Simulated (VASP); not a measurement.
Zr, 2 atoms in the cell. It takes space group P6_3/mmc (No. 194, hexagonal). Conventional cell: a = 3.143 Å, b = 3.143 Å, c = 5.092 Å, α = 90.00°, β = 90.00°, γ = 120.00°. Zr (site symmetry -6m2) has 12 Zr at 3.13 to 3.14 Å within 4.1 Å. 

| Quantity | Value |
| --- | --- |
| Program | VASP 6.6.1 |
| Task | single point |
| Functional | LDA |
| Potentials or basis | VASP PAW LDA potentials, release 64 (Zr_sv) |
| Cutoff | 500 eV |
| k mesh | 15 × 15 × 8 |
| Occupations | gaussian, width 0.1 eV |
| Spin | no spin polarisation |
| Dipole correction | no |
| Further INCAR settings | ALGO = Normal; EDIFF = 1e-06; NBANDS = 19 |

Potentials or basis: VASP PAW LDA potentials, release 64 (Zr_sv).

Launch:

```bash
$ cat potpaw_LDA.64/Zr_sv/POTCAR > POTCAR
$ mpirun -np 1 vasp_std > vasp.out
```

Hardware: 1 thread of Intel Xeon 8481C, with other jobs on the host.

**Question.** Estimate the wall time of this run.

**Answer.** It took 87 s on 1 thread of Intel Xeon 8481C, with other jobs on the host, peak memory 0.2 GiB. Counts: scf iterations 12, k points 135.
